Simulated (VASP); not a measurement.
# LaP3Pd (Pm-3m) in VASP: notebook

Runs on LaP3Pd. Level: PBE. Tasks: single point.

All numbers are computed with VASP 6.6.1; they aren't measurements. Logs are shortened: lines on timing, memory, paths and dates and some standing lists are left out, and cuts for length are marked.

## (1) The cell of the first run

The structure is cubic, space group Pm-3m (No. 221). Conventional cell: a = 4.349 Å, b = 4.349 Å, c = 4.349 Å, α = 90.00°, β = 90.00°, γ = 90.00°. Within 2.9 Å of Pd (site symmetry m-3m) lie 6 P at 2.17 Å. P (site symmetry 4/mmm) has 2 Pd at 2.17 Å within 2.9 Å. La (site symmetry m-3m) has 12 P at 3.08 Å and 8 Pd at 3.77 Å within 4.0 Å.

## (2) Single point, PBE

File INCAR:

```
ALGO = Normal
EDIFF = 1E-6
ENCUT = 500
GGA = PE
GGA_COMPAT = False
ISIF = 2
ISMEAR = -1
LASPH = True
LCHARG = False
LMAXMIX = 6
LREAL = False
LWAVE = False
NBANDS = 26
NELM = 200
PREC = Accurate
SIGMA = 0.1
```

File KPOINTS:

```
k-points
0
Gamma
  4 4 4
```

File POSCAR:

```
LaP3Pd
1.0
    4.3487070000      0.0000000000      0.0000000000
    0.0000000000      4.3487070000      0.0000000000
    0.0000000000      0.0000000000      4.3487070000
Pd P La
1 3 1
Direct
    0.0000000000      0.0000000000      0.0000000000
    0.5000000000      0.0000000000      0.0000000000
    0.0000000000      0.5000000000      0.0000000000
    0.0000000000      0.0000000000      0.5000000000
    0.5000000000      0.5000000000      0.5000000000
```

Potentials or basis: VASP PAW PBE potentials, release 64 (Pd, P, La).

On the command line:

```bash
> cat potpaw_PBE.64/Pd/POTCAR potpaw_PBE.64/P/POTCAR potpaw_PBE.64/La/POTCAR > POTCAR
> mpirun -np 1 vasp_std > vasp.out
```

OUTCAR:

```text
EDIFF = 1E-6
   ENCUT = 500
   GGA = PE
   ISIF = 2
   ISMEAR = -1
   LASPH = True
   LREAL = False
   NELM = 200
   PREC = Accurate

 ion  position               nearest neighbor table
   1  0.000  0.000  0.000-   2 2.17   3 2.17   4 2.17   4 2.17   3 2.17   2 2.17
   2  0.500  0.000  0.000-   1 2.17   1 2.17   5 3.08   5 3.08   5 3.08   5 3.08
   3  0.000  0.500  0.000-   1 2.17   1 2.17   5 3.08   5 3.08   5 3.08   5 3.08
   4  0.000  0.000  0.500-   1 2.17   1 2.17   5 3.08   5 3.08   5 3.08   5 3.08
   5  0.500  0.500  0.500-   2 3.08   3 3.08   4 3.08   2 3.08   3 3.08   2 3.08   4 3.08   2 3.08
                             3 3.08   4 3.08   3 3.08   4 3.08

  LATTYP: Found a simple cubic cell.
 ALAT       =     4.3487070000

  Lattice vectors:

 A1 = (   4.3487070000,   0.0000000000,   0.0000000000)
 A2 = (   0.0000000000,   4.3487070000,   0.0000000000)
 A3 = (   0.0000000000,   0.0000000000,   4.3487070000)

Analysis of symmetry for initial positions (statically):
=====================================================================
 Subroutine PRICEL returns:
 Original cell was already a primitive cell.

 Routine SETGRP: Setting up the symmetry group for a
 simple cubic supercell.

 Subroutine GETGRP returns: Found 48 space group operations
 (whereof 48 operations were pure point group operations)
 out of a pool of 48 trial point group operations.

The static configuration has the point symmetry O_h .

Analysis of symmetry for dynamics (positions and initial velocities):
=====================================================================
 Subroutine PRICEL returns:
 Original cell was already a primitive cell.

 Routine SETGRP: Setting up the symmetry group for a
 simple cubic supercell.

 Subroutine GETGRP returns: Found 48 space group operations
 (whereof 48 operations were pure point group operations)
 out of a pool of 48 trial point group operations.

The dynamic configuration has the point symmetry O_h .

 Subroutine INISYM returns: Found 48 space group operations
 (whereof 48 operations are pure point group operations),
 and found     1 'primitive' translations

----------------------------------------------------------------------------------------

                                     Primitive cell

  volume of cell :      82.2395

  direct lattice vectors                    reciprocal lattice vectors
     4.348707000  0.000000000  0.000000000     0.229953409  0.000000000  0.000000000
     0.000000000  4.348707000  0.000000000     0.000000000  0.229953409  0.000000000
     0.000000000  0.000000000  4.348707000     0.000000000  0.000000000  0.229953409

  length of vectors
     4.348707000  4.348707000  4.348707000     0.229953409  0.229953409  0.229953409

  position of ions in fractional coordinates (direct lattice)
     0.000000000  0.000000000  0.000000000
     0.500000000  0.000000000  0.000000000
     0.000000000  0.500000000  0.000000000
     0.000000000  0.000000000  0.500000000
     0.500000000  0.500000000  0.500000000

  ion indices of the primitive-cell ions
   primitive index   ion index
                 1           1
                 2           2
                 3           3
                 4           4
                 5           5

----------------------------------------------------------------------------------------

 KPOINTS: k-points

Automatic generation of k-mesh.
 Grid dimensions read from file:
 generate k-points for:    4    4    4

 Generating k-lattice:

  Cartesian coordinates                     Fractional coordinates (reciprocal lattice)
     0.057488352  0.000000000  0.000000000     0.250000000  0.000000000  0.000000000
     0.000000000  0.057488352  0.000000000     0.000000000  0.250000000  0.000000000
     0.000000000  0.000000000  0.057488352     0.000000000  0.000000000  0.250000000

  Length of vectors
     0.057488352  0.057488352  0.057488352

  Shift w.r.t. Gamma in fractional coordinates (k-lattice)
     0.000000000  0.000000000  0.000000000

 Subroutine IBZKPT returns following result:
 ===========================================

 Found     10 irreducible k-points:

 Following reciprocal coordinates:
            Coordinates               Weight
  0.000000  0.000000  0.000000      1.000000
  0.250000  0.000000  0.000000      6.000000
  0.500000  0.000000  0.000000      3.000000
  0.250000  0.250000  0.000000     12.000000
  0.500000  0.250000  0.000000     12.000000
  0.500000  0.500000  0.000000      3.000000
  0.250000  0.250000  0.250000      8.000000
  0.500000  0.250000  0.250000     12.000000
  0.500000  0.500000  0.250000      6.000000
  0.500000  0.500000  0.500000      1.000000
   k-points           NKPTS =     10   k-points in BZ     NKDIM =     10   number of bands    NBANDS=     26
   number of dos      NEDOS =    301   number of ions     NIONS =      5
   total plane-waves  NPLWV =  32768
   dimension x,y,z NGX =    32 NGY =   32 NGZ =   32
   dimension x,y,z NGXF=    64 NGYF=   64 NGZF=   64
   ions per type =               1   3   1
   NGX,Y,Z   is equivalent  to a cutoff of  12.23, 12.23, 12.23 a.u.
   NGXF,Y,Z  is equivalent  to a cutoff of  24.47, 24.47, 24.47 a.u.
 SYSTEM =  unknown system
   PREC   = accura    normal or accurate (medium, high low for compatibility)
   ISTART =      0    job   : 0-new  1-cont  2-samecut
   ICHARG =      2    charge: 1-file 2-atom 10-const
   ISPIN  =      1    spin polarized calculation?
   LNONCOLLINEAR =      F non collinear calculations
   LSORBIT =      F    spin-orbit coupling
   LASPH  =      T    aspherical Exc in radial PAW
   ENCUT  =  500.0 eV  36.75 Ry    6.06 a.u.   7.93  7.93  7.93*2*pi/ulx,y,z
   NELM   =    200;   NELMIN=  2; NELMDL= -5     # of ELM steps
   EDIFF  = 0.1E-05   stopping-criterion for ELM
   LREAL  =      F    real-space projection
[... 7 lines left out ...]
   TEBEG  =    0.0;   TEEND  =   0.0 temperature during run
   PSTRESS=    0.0 pullay stress
   NELECT =      36.0000    total number of electrons
   NUPDOWN=      -1.0000    fix difference up-down
   EMIN   =  10.00;   EMAX   =-10.00  energy-range for DOS
   EFERMI =   0.00;   METHOD = LEGACY
   ISMEAR =    -1;   SIGMA  =   0.10  broadening in eV -4-tet -1-fermi 0-gaus
   EFERMI_NEDOS =   21; number of points for ismear=-14 and -15
   IALGO  =     38    algorithm
   IMIX   =      4    mixing-type and parameters
     AMIX     =   0.40;   BMIX     =  1.00
     AMIX_MAG =   1.60;   BMIX_MAG =  1.00
  volume/ion in A,a.u.               =      16.45       111.00
  Fermi-wavevector in a.u.,A,eV,Ry     =   1.243032  2.348989 21.022738  1.545128
  Thomas-Fermi vector in A             =   2.377360
   LORBIT       =      0    0 simple, 1 ext, 2 COOP (PROOUT), +10 PAW based schemes
   GGA     = PE    functional components
   LHFCALC =     F    Hartree Fock is set to
   AEXX    =    0.0000 exact exchange contribution
   IVDW    =     0    specifies the selected vdW correction
   LEPSILON=     F    determine dielectric tensor
   LRPA    =     F    only Hartree local field effects (RPA)
 non-spin polarized calculation
  energy-cutoff  :      500.00
  volume of cell :       82.24
 maximum number of plane-waves:      2176
 NGX is ok and might be reduce to    32

 number of electron      36.0000002 magnetization

 Free energy of the ion-electron system (eV)
  ---------------------------------------------------
  ext. energy  EPLUGINS =         0.00000000
  ---------------------------------------------------
  free energy    TOTEN  =       -25.19048640 eV

  energy without entropy =      -25.07207513  energy(sigma->0) =      -25.13128077

 E-fermi :  10.6718     XC(G=0): -11.6219

 val. band max:       10.6307679165   @ k =   0.2500   0.2500   0.0000
 cond. band min:      10.7014051337   @ k =   0.2500   0.2500   0.2500
 fundamental gap:      0.0706372172
 Fermi energy:        10.6718420684

 k-point     1 :       0.0000    0.0000    0.0000
  band No.  band energies     occupation
      1     -21.1618      2.00000
      2      -5.0455      2.00000
      3      -5.0455      2.00000
      4      -5.0455      2.00000
      5      -2.9637      2.00000
      6      -0.2922      2.00000
[... 18 lines left out ...]
     25      13.0473      0.00000
     26      13.0473      0.00000

 k-point     2 :       0.2500    0.0000    0.0000
  band No.  band energies     occupation
      1     -21.1529      2.00000
      2      -5.4661      2.00000
      3      -5.0201      2.00000
      4      -5.0201      2.00000
      5      -2.2159      2.00000
      6      -0.2131      2.00000
[... 18 lines left out ...]
     25      13.6886      0.00000
     26      13.8043      0.00000

 k-point     3 :       0.5000    0.0000    0.0000
  band No.  band energies     occupation
      1     -21.1440      2.00000
      2      -5.7789      2.00000
      3      -4.9942      2.00000
      4      -4.9942      2.00000
      5      -1.1491      2.00000
      6      -0.3544      2.00000
[... 18 lines left out ...]
     25      13.8102      0.00000
     26      13.8257      0.00000

 k-point     4 :       0.2500    0.2500    0.0000
  band No.  band energies     occupation
      1     -21.1445      2.00000
      2      -5.4413      2.00000
      3      -5.2741      2.00000
      4      -4.9929      2.00000
      5      -1.7261      2.00000
      6      -0.1954      2.00000
[... 18 lines left out ...]
     25      13.8061      0.00000
     26      13.8725      0.00000
[... 90 lines left out ...]
      1     -21.1284      2.00000
      2      -5.5214      2.00000
      3      -5.2277      2.00000
      4      -5.1550      2.00000
      5      -0.8811      2.00000
      6      -0.0853      2.00000
[... 18 lines left out ...]
     25      13.8193      0.00000
     26      14.1159      0.00000

 k-point     9 :       0.5000    0.5000    0.2500
  band No.  band energies     occupation
      1     -21.1207      2.00000
      2      -5.3969      2.00000
      3      -5.3969      2.00000
      4      -5.1298      2.00000
      5      -0.8528      2.00000
      6       0.3415      2.00000
[... 18 lines left out ...]
     25      14.1244      0.00000
     26      14.1249      0.00000

 k-point    10 :       0.5000    0.5000    0.5000
  band No.  band energies     occupation
      1     -21.1133      2.00000
      2      -5.3099      2.00000
      3      -5.3099      2.00000
      4      -5.3099      2.00000
      5       0.0358      2.00000
      6       0.0358      2.00000
[... 18 lines left out ...]
     25      14.7307      0.00000
     26      14.7497      0.00000

------------------------ aborting loop because EDIFF is reached ----------------------------------------

  FORCE on cell =-STRESS in cart. coord.  units (eV):
  Direction    XX          YY          ZZ          XY          YZ          ZX
  --------------------------------------------------------------------------------------
  -------------------------------------------------------------------------------------
  Total       20.2732948     20.2732948     20.2732948     -0.0000000     -0.0000000      0.0000000
  in kB      394.9612388    394.9612388    394.9612388     -0.0000000     -0.0000000      0.0000000
  external PRESSURE =     394.9612388 kB  Pullay stress =       0.0000000 kB

 VOLUME and BASIS-vectors are now :
 -----------------------------------------------------------------------------
  energy-cutoff  :      500.00
  volume of cell :       82.24
      direct lattice vectors                 reciprocal lattice vectors
     4.348707000  0.000000000  0.000000000     0.229953409  0.000000000  0.000000000
     0.000000000  4.348707000  0.000000000     0.000000000  0.229953409  0.000000000
     0.000000000  0.000000000  4.348707000     0.000000000  0.000000000  0.229953409

 POSITION                                       TOTAL-FORCE (eV/Angst)
 -----------------------------------------------------------------------------------
      0.00000      0.00000      0.00000         0.000000      0.000000      0.000000
      2.17435      0.00000      0.00000         0.000000      0.000000      0.000000
      0.00000      2.17435      0.00000         0.000000      0.000000      0.000000
      0.00000      0.00000      2.17435         0.000000      0.000000      0.000000
      2.17435      2.17435      2.17435         0.000000      0.000000      0.000000
 -----------------------------------------------------------------------------------
    total drift:                                0.000000      0.000000     -0.000000

  FREE ENERGIE OF THE ION-ELECTRON SYSTEM (eV)
  ---------------------------------------------------
  free  energy   TOTEN  =       -25.1904864034 eV

  energy  without entropy=      -25.0720751342  energy(sigma->0) =      -25.13128077
```

Run time: 28 s. Hardware: 1 thread of Intel Xeon Platinum 8259CL at 2.50GHz (Skylake/Cascade Lake), shared host; peak memory 0.19 GiB.

Results:

* Free energy: -25.1905 eV
* Pressure: 39.5 GPa
* Band gap on the k mesh: zero (bands 18 and 19 overlap by 2.02 eV)

Caveat: the k points lie up to 0.36 Å⁻¹ apart, too coarse for converged energies and pressures of a metal; spin-orbit coupling is left out, which moves the levels of the heavy elements.

## (3) Single point, PBE

File INCAR:

```
PREC     = Accurate       # precision mode
ENCUT    = 500            # plane-wave cutoff, eV
EDIFF    = 1E-6           # SCF threshold, eV
ISMEAR   = -5             # smearing method
SIGMA    = 0.1            # smearing width, eV
LREAL    = F              # projectors in reciprocal space
LASPH    = T              # aspherical terms in the spheres
NELM     = 200            # most SCF steps
ALGO     = Normal         # electronic algorithm
ISIF     = 2              # what is computed and relaxed
LWAVE    = F              # write WAVECAR
LCHARG   = F              # write CHGCAR
GGA      = PE             # functional
NBANDS   = 26             # bands
GGA_COMPAT= F            
LMAXMIX  = 6              # l up to which the mixer works
```

File KPOINTS:

```
regular mesh
0
Gamma
  4 4 4
```

POSCAR is that of step 2.

Potentials or basis: VASP PAW PBE potentials, release 64 (Pd, P, La).

On the command line:

```bash
> cat potpaw_PBE.64/Pd/POTCAR potpaw_PBE.64/P/POTCAR potpaw_PBE.64/La/POTCAR > POTCAR
> mpirun -np 1 vasp_std > vasp.out
```

Wall time 32 s (1 thread of Intel Xeon Platinum 8259CL at 2.50GHz (Skylake/Cascade Lake), shared host); peak memory 0.19 GiB.

It converged, with:

```
Free energy            : -25.1558 eV
Pressure               : 39.3 GPa
Band gap on the k mesh : zero (bands 18 and 19 overlap by 2.03 eV)
```

Levels at points of the mesh, in eV from the Fermi level:
```
           k point  band 14  band 15  band 16  band 17  band 18  band 19  band 20  band 21  band 22  band 23
(0.00, 0.00, 0.00)    -2.74    -2.74    -0.96    -0.96    -0.96     1.70     1.70     1.70     2.17     2.17
(0.50, 0.00, 0.00)    -3.29    -2.14    -1.80     0.18     0.18     0.21     0.21     1.17     2.31     3.07
(0.50, 0.50, 0.00)    -2.10    -1.32    -1.32    -0.88    -0.88    -0.42     1.42     2.88     2.88     3.09
(0.50, 0.50, 0.50)    -0.87    -0.87    -0.87     1.61     1.61     1.61     3.13     3.13     3.13     3.30
```

Caveat: the k points lie up to 0.36 Å⁻¹ apart, too coarse for converged energies and pressures of a metal; spin-orbit coupling is left out, which moves the levels of the heavy elements; tetrahedron occupations give inexact forces and stress in metals.

## (4) Single point, PBE, collinear spin, zero start

File INCAR:

```
SYSTEM = LaP3Pd
PREC     = Accurate       ! precision mode
ENCUT    = 500            ! plane-wave cutoff, eV
EDIFF    = 1E-6           ! SCF threshold, eV
ISMEAR   = -1             ! smearing method
SIGMA    = 0.1            ! smearing width, eV
LREAL    = .False.        ! projectors in reciprocal space
LASPH    = .True.         ! aspherical terms in the spheres
NELM     = 200            ! most SCF steps
ALGO     = Normal         ! electronic algorithm
ISIF     = 2              ! what is computed and relaxed
LWAVE    = .False.        ! write WAVECAR
LCHARG   = .True.         ! write CHGCAR
ISPIN    = 2              ! spin polarisation
MAGMOM   = 0 0 0 0 0      ! initial moments
LORBIT   = 11             ! projections on sites
LMAXMIX  = 6              ! l up to which the mixer works
GGA      = PE             ! functional
LELF     = .True.         ! ELF
LVHAR    = .True.       
NBANDS   = 30             ! bands
GGA_COMPAT= .False.
```

File KPOINTS:

```
Automatic mesh
0
Gamma
  4 4 4
  0 0 0
```

POSCAR is that of step 3.

On the command line:

```bash
> cat potpaw_PBE.64/Pd/POTCAR potpaw_PBE.64/P/POTCAR potpaw_PBE.64/La/POTCAR > POTCAR
> mpirun -np 1 vasp_std > vasp.out
```

It took 60 s on 1 thread of Intel Xeon Platinum 8259CL at 2.50GHz (Skylake/Cascade Lake), shared host; peak memory 0.23 GiB.

It converged, with:

```yaml
Free_energy: -25.1905 eV
Pressure: 39.5 GPa
Band_gap_on_the_k_mesh: zero (filled and empty bands overlap)
Net_moment: 0.00 μB per cell
Valence_electrons_inside_the_program's_atomic_spheres: Pd 10.82; P 2.54; La 8.65
```

Levels at points of the mesh, in eV from the Fermi level:
Spin up:
```csv
k point,band 15,band 16,band 17,band 18,band 19,band 20,band 21,band 22
"(0.00, 0.00, 0.00)",-2.77,-1.00,-1.00,-1.00,1.67,1.67,1.67,2.12
"(0.50, 0.00, 0.00)",-2.17,-1.84,0.14,0.14,0.18,0.18,1.13,2.25
"(0.50, 0.50, 0.00)",-1.36,-1.36,-0.92,-0.92,-0.45,1.37,2.84,2.84
"(0.50, 0.50, 0.50)",-0.90,-0.90,1.57,1.57,1.57,3.09,3.09,3.09
```
Spin down:
```tsv
k point	band 14	band 15	band 16	band 17	band 18	band 19	band 20	band 21	band 22	band 23
(0.00, 0.00, 0.00)	-2.77	-2.77	-1.00	-1.00	-1.00	1.67	1.67	1.67	2.12	2.12
(0.50, 0.00, 0.00)	-3.33	-2.17	-1.84	0.14	0.14	0.18	0.18	1.13	2.25	3.03
(0.50, 0.50, 0.00)	-2.13	-1.36	-1.36	-0.92	-0.92	-0.45	1.37	2.84	2.84	3.05
(0.50, 0.50, 0.50)	-0.90	-0.90	-0.90	1.57	1.57	1.57	3.09	3.09	3.09	3.26
```

Caveat: the k points lie up to 0.36 Å⁻¹ apart, too coarse for converged energies and pressures of a metal; spin-orbit coupling is left out, which moves the levels of the heavy elements.

## (5) Overview

| spin | smearing | gap on the mesh (eV) | pressure (GPa) |
| --- | --- | --- | --- |
| off | fermi-dirac 0.1 eV | none | 39.5 |
| off | tetrahedron | none | 39.3 |
| collinear, zero start | fermi-dirac 0.1 eV | none | 39.5 |

Alike in all rows: task single point; level PBE; potentials or basis VASP PAW PBE potentials, release 64 (Pd, P, La); cell as given; k mesh 4 × 4 × 4; cutoff (eV) 500.

Caveats: all runs use coarse meshes; spin-orbit coupling is left out, which moves the levels of the heavy elements; tetrahedron occupations give inexact forces and stress in metals (at least some runs).

Total energies depend on the potentials used, so only differences within one code and one set of settings carry meaning.

The gap in the log of VASP goes by the Fermi energy; the results here count the filled bands.